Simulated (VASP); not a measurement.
# Sr (Fm-3m) in VASP: notebook, part 2 of 3

VASP 6.6.1.

### 4 Single point, PBE

Contents of INCAR:

```
PREC     = Accurate       # precision mode
ENCUT    = 520            # plane-wave cutoff, eV
EDIFF    = 1E-6           # SCF threshold, eV
ISMEAR   = 0              # smearing method
SIGMA    = 0.1            # smearing width, eV
LREAL    = F              # projectors in reciprocal space
LASPH    = T              # aspherical terms in the spheres
NELM     = 60             # most SCF steps
ALGO     = Fast           # electronic algorithm
ISIF     = 2              # what is computed and relaxed
LWAVE    = F              # write WAVECAR
LCHARG   = T              # write CHGCAR
GGA      = PE             # functional
LELF     = T              # ELF
LVHAR    = T            
NBANDS   = 11             # bands
```

Contents of KPOINTS:

```
regular mesh
0
Gamma
  12 12 12
```

Contents of POSCAR:

```
Sr
1.0
    0.0000000000      3.0133195449      3.0133195449
    3.0133195449      0.0000000000      3.0133195449
    3.0133195449      3.0133195449      0.0000000000
Sr
1
Direct
    0.0000000000      0.0000000000      0.0000000000
```

Potentials or basis: VASP PAW PBE potentials, release 64 (Sr_sv).

Command:

```sh
cat potpaw_PBE.64/Sr_sv/POTCAR > POTCAR
mpirun -np 1 vasp_std > vasp.out
```

OUTCAR:

```text
PREC = Accurate
   ENCUT = 520
   EDIFF = 1E-6
   ISMEAR = 0
   LREAL = F
   LASPH = T
   NELM = 60
   ISIF = 2
   GGA = PE

 ion  position               nearest neighbor table
   1  0.000  0.000  0.000-

  LATTYP: Found a face centered cubic cell.
 ALAT       =     6.0266390898

  Lattice vectors:

 A1 = (   0.0000000000,   3.0133195449,   3.0133195449)
 A2 = (   3.0133195449,   0.0000000000,   3.0133195449)
 A3 = (   3.0133195449,   3.0133195449,   0.0000000000)

Analysis of symmetry for initial positions (statically):
=====================================================================
 Subroutine PRICEL returns:
 Original cell was already a primitive cell.

 Routine SETGRP: Setting up the symmetry group for a
 face centered cubic supercell.

 Subroutine GETGRP returns: Found 48 space group operations
 (whereof 48 operations were pure point group operations)
 out of a pool of 48 trial point group operations.

The static configuration has the point symmetry O_h .

Analysis of symmetry for dynamics (positions and initial velocities):
=====================================================================
 Subroutine PRICEL returns:
 Original cell was already a primitive cell.

 Routine SETGRP: Setting up the symmetry group for a
 face centered cubic supercell.

 Subroutine GETGRP returns: Found 48 space group operations
 (whereof 48 operations were pure point group operations)
 out of a pool of 48 trial point group operations.

The dynamic configuration has the point symmetry O_h .

 Subroutine INISYM returns: Found 48 space group operations
 (whereof 48 operations are pure point group operations),
 and found     1 'primitive' translations

----------------------------------------------------------------------------------------

                                     Primitive cell

  volume of cell :      54.7225

  direct lattice vectors                    reciprocal lattice vectors
     0.000000000  3.013319545  3.013319545    -0.165929963  0.165929963  0.165929963
     3.013319545  0.000000000  3.013319545     0.165929963 -0.165929963  0.165929963
     3.013319545  3.013319545  0.000000000     0.165929963  0.165929963 -0.165929963

  length of vectors
     4.261477368  4.261477368  4.261477368     0.287399126  0.287399126  0.287399126

  position of ions in fractional coordinates (direct lattice)
     0.000000000  0.000000000  0.000000000

  ion indices of the primitive-cell ions
   primitive index   ion index
                 1           1

----------------------------------------------------------------------------------------

 KPOINTS: regular mesh

Automatic generation of k-mesh.
 Grid dimensions read from file:
 generate k-points for:   12   12   12

 Generating k-lattice:

  Cartesian coordinates                     Fractional coordinates (reciprocal lattice)
    -0.013827497  0.013827497  0.013827497     0.083333333  0.000000000  0.000000000
     0.013827497 -0.013827497  0.013827497     0.000000000  0.083333333  0.000000000
     0.013827497  0.013827497 -0.013827497     0.000000000  0.000000000  0.083333333

  Length of vectors
     0.023949927  0.023949927  0.023949927

  Shift w.r.t. Gamma in fractional coordinates (k-lattice)
     0.000000000  0.000000000  0.000000000

 Subroutine IBZKPT returns following result:
 ===========================================

 Found     72 irreducible k-points:

 Following reciprocal coordinates:
            Coordinates               Weight
  0.000000  0.000000  0.000000      1.000000
  0.083333  0.000000  0.000000      8.000000
  0.166667  0.000000  0.000000      8.000000
  0.250000  0.000000  0.000000      8.000000
  0.333333  0.000000  0.000000      8.000000
  0.416667  0.000000  0.000000      8.000000
[... 16 lines left out ...]
  0.500000  0.166667  0.000000     24.000000
 -0.416667  0.166667  0.000000     24.000000
 [... further k-points ...]
   k-points           NKPTS =     72   k-points in BZ     NKDIM =     72   number of bands    NBANDS=     11
   number of dos      NEDOS =    301   number of ions     NIONS =      1
   total plane-waves  NPLWV =  32768
   dimension x,y,z NGX =    32 NGY =   32 NGZ =   32
   dimension x,y,z NGXF=    64 NGYF=   64 NGZF=   64
   ions per type =               1
   NGX,Y,Z   is equivalent  to a cutoff of  12.48, 12.48, 12.48 a.u.
   NGXF,Y,Z  is equivalent  to a cutoff of  24.97, 24.97, 24.97 a.u.
 SYSTEM =  unknown system
   PREC   = accura    normal or accurate (medium, high low for compatibility)
   ISTART =      0    job   : 0-new  1-cont  2-samecut
   ICHARG =      2    charge: 1-file 2-atom 10-const
   ISPIN  =      1    spin polarized calculation?
   LNONCOLLINEAR =      F non collinear calculations
   LSORBIT =      F    spin-orbit coupling
   LASPH  =      T    aspherical Exc in radial PAW
   ENCUT  =  520.0 eV  38.22 Ry    6.18 a.u.   7.92  7.92  7.92*2*pi/ulx,y,z
   NELM   =     60;   NELMIN=  2; NELMDL= -5     # of ELM steps
   EDIFF  = 0.1E-05   stopping-criterion for ELM
   LREAL  =      F    real-space projection
   EDIFFG = 0.1E-04   stopping-criterion for IOM
   NSW    =      0    number of steps for IOM
   IBRION =     -1    ionic relax: 0-MD 1-quasi-New 2-CG
   NFREE  =      0    steps in history (QN), initial steepest desc. (CG)
   ISIF   =      2    stress and relaxation
   ISYM   =      2    0-nonsym 1-usesym 2-fastsym
   POTIM  = 0.5000    time-step for ionic-motion
   TEBEG  =    0.0;   TEEND  =   0.0 temperature during run
   PSTRESS=    0.0 pullay stress
   NELECT =      10.0000    total number of electrons
   NUPDOWN=      -1.0000    fix difference up-down
   EMIN   =  10.00;   EMAX   =-10.00  energy-range for DOS
   EFERMI =   0.00;   METHOD = LEGACY
   ISMEAR =     0;   SIGMA  =   0.10  broadening in eV -4-tet -1-fermi 0-gaus
   EFERMI_NEDOS =   21; number of points for ismear=-14 and -15
   IALGO  =     68    algorithm
   IMIX   =      4    mixing-type and parameters
     AMIX     =   0.40;   BMIX     =  1.00
     AMIX_MAG =   1.60;   BMIX_MAG =  1.00
  volume/ion in A,a.u.               =      54.72       369.29
  Fermi-wavevector in a.u.,A,eV,Ry     =   0.929008  1.755571 11.742598  0.863057
  Thomas-Fermi vector in A             =   2.055246
   LORBIT       =      0    0 simple, 1 ext, 2 COOP (PROOUT), +10 PAW based schemes
   GGA     = PE    functional components
   LHFCALC =     F    Hartree Fock is set to
   AEXX    =    0.0000 exact exchange contribution
   IVDW    =     0    specifies the selected vdW correction
   LEPSILON=     F    determine dielectric tensor
   LRPA    =     F    only Hartree local field effects (RPA)
 non-spin polarized calculation
 RMM-DIIS sequential band-by-band and
 Gauss-broadening in eV      SIGMA  =   0.10
  energy-cutoff  :      520.00
  volume of cell :       54.72
 maximum number of plane-waves:      1488
   NGX = 15   NGY = 15   NGZ = 15

 number of electron      10.0000000 magnetization

 Free energy of the ion-electron system (eV)
  ---------------------------------------------------
  ext. energy  EPLUGINS =         0.00000000
  ---------------------------------------------------
  free energy    TOTEN  =        -1.64012593 eV

  energy without entropy =       -1.63269274  energy(sigma->0) =       -1.63640933

 E-fermi :   1.6002     XC(G=0):  -7.3648

 val. band max:        1.5922769009   @ k =  -0.3333   0.3333   0.1667
 cond. band min:       1.6094845963   @ k =  -0.4167   0.2500   0.0000
 fundamental gap:      0.0172076954
 Fermi energy:         1.6002405819

 k-point     1 :       0.0000    0.0000    0.0000
  band No.  band energies     occupation
      1     -35.0082      2.00000
      2     -16.8952      2.00000
      3     -16.8952      2.00000
      4     -16.8952      2.00000
      5      -2.0520      2.00000
      6       3.9500      0.00000
      7       3.9500      0.00000
      8       3.9500      0.00000
      9       5.4237      0.00000
     10       5.4237      0.00000
     11       8.7206      0.00000

 k-point     2 :       0.0833    0.0000    0.0000
  band No.  band energies     occupation
      1     -35.0073      2.00000
      2     -16.9089      2.00000
      3     -16.8970      2.00000
      4     -16.8970      2.00000
      5      -1.9396      2.00000
      6       3.7744      0.00000
      7       4.0033      0.00000
      8       4.0033      0.00000
      9       5.3522      0.00000
     10       5.3522      0.00000
     11       9.0115      0.00000
[... 295 lines left out ...]
 k-point    24 :      -0.4167    0.1667    0.0000
  band No.  band energies     occupation
      1     -34.9926      2.00000
      2     -17.0755      2.00000
      3     -16.9584      2.00000
      4     -16.9298      2.00000
      5       0.8324      2.00000
      6       1.6931      0.18910
      7       3.1961      0.00000
      8       4.1153      0.00000
      9       6.1675      0.00000
     10       6.4332      0.00000
     11       7.1136      0.00000

 [... further k-points ...]
[... 5 lines left out ...]
  --------------------------------------------------------------------------------------
  -------------------------------------------------------------------------------------
  Total        0.0022196      0.0022196      0.0022196      0.0000000      0.0000000     -0.0000000
  in kB        0.0649866      0.0649866      0.0649866      0.0000000      0.0000000     -0.0000000
  external PRESSURE =       0.0649866 kB  Pullay stress =       0.0000000 kB

 VOLUME and BASIS-vectors are now :
 -----------------------------------------------------------------------------
  energy-cutoff  :      520.00
  volume of cell :       54.72
      direct lattice vectors                 reciprocal lattice vectors
     0.000000000  3.013319545  3.013319545    -0.165929963  0.165929963  0.165929963
     3.013319545  0.000000000  3.013319545     0.165929963 -0.165929963  0.165929963
     3.013319545  3.013319545  0.000000000     0.165929963  0.165929963 -0.165929963

 POSITION                                       TOTAL-FORCE (eV/Angst)
 -----------------------------------------------------------------------------------
      0.00000      0.00000      0.00000         0.000000     -0.000000     -0.000000
 -----------------------------------------------------------------------------------
    total drift:                                0.000000      0.000000      0.000000

  FREE ENERGIE OF THE ION-ELECTRON SYSTEM (eV)
  ---------------------------------------------------
  free  energy   TOTEN  =        -1.6401259262 eV

  energy  without entropy=       -1.6326927403  energy(sigma->0) =       -1.63640933
```

Run time: 14 s. Hardware: 1 thread of Intel Xeon 6975P-C (Granite Rapids), shared host; peak memory 0.19 GiB.

What came out:

- Free energy: -1.6401 eV
- Pressure: 0.0 GPa
- Band gap on the k mesh: zero (band 5 reaches 1.66 eV, above the bottom of band 6 at 1.61 eV)

(Part 2 of 3 ends here.)
